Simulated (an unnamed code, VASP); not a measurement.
**LiF in VASP and in the unnamed code**

Contents of POSCAR:

```
LiF
1.0
    0.0000000000      2.1446105472      2.1446105472
    2.2303949691      0.0000000000      2.1446105472
    2.2303949691      2.1446105472      0.0000000000
Li F
1 1
Direct
    0.0000000000      0.0000000000      0.0000000000
    0.2500000000      0.2500000000      0.2500000000
```

The input INCAR.step1:

```
ALGO = Normal
EDIFF = 1E-4
ENCUT = 520
GGA = PE
ISMEAR = 0
LASPH = T
LCHARG = F
LREAL = F
LWAVE = T
NBANDS = 12
NELM = 100
PREC = Accurate
SIGMA = 0.01
```

File INCAR.step2:

```
ALGO = Normal
EDIFF = 1E-7
ENCUT = 520
ISIF = 2
ISMEAR = 0
ISTART = 1
LASPH = T
LCHARG = F
LMIXTAU = T
LREAL = F
LWAVE = F
METAGGA = R2SCAN
NBANDS = 12
NELM = 100
PREC = Accurate
SIGMA = 0.01
```

File KPOINTS:

```
k-points
0
Gamma
  10 10 10
```

Input for the unnamed code:

```yaml
crystal:
  lattice:
    - [0.0, 2.1446105472, 2.1446105472]
    - [2.2303949691, 0.0, 2.1446105472]
    - [2.2303949691, 2.1446105472, 0.0]
  atoms:
    - { symbol: Li, position: [0.0, 0.0, 0.0] }
    - { symbol: F, position: [0.25, 0.25, 0.25] }
kpoints:
  mp_grid: { grid: [10, 10, 10] }
  band_path:
    path:
      - [0.0, 0.0, 0.0]
      - [-0.5, -0.5, 0.0]
      - [-0.375, -0.375, 0.25]
      - [-0.375, 0.0, 0.375]
      - [0.0, 0.0, 0.5]
      - [-0.5, -0.25, 0.25]
    npoints: 1
hamiltonian:
  xc: r2scan
scf:
  occupations: { method: fixed }
  n_extra_bands: 4
output:
  forces: true
  stress: true
  eigenvalues: true
```

Change from the starting cell: uniaxial_x strain +4.0%.

Alike in both runs: task single point; functional r2SCAN; k mesh 10 × 10 × 10; no spin polarisation.

|  | VASP | unnamed code |
| --- | --- | --- |
| version | VASP 6.6.1 | unnamed code |
| potentials or method | VASP PAW PBE potentials, release 64 (Li_sv, F) | plane waves, PAW |
| plane-wave cutoff (eV) | 520 | 500 |
| occupations | gaussian, width 0.01 eV | fixed |
| valence electrons in the cell | 10 | 10 |

```tsv
	VASP	unnamed code	unnamed code less VASP
gap on the k mesh at the Fermi level (eV)	8.52	8.42	-0.101
```

VASP's potentials were made for PBE, not for r2SCAN.

Noted on VASP's run: the cutoff is under 1.25 times that of the potentials, so the pressure is a little rough.
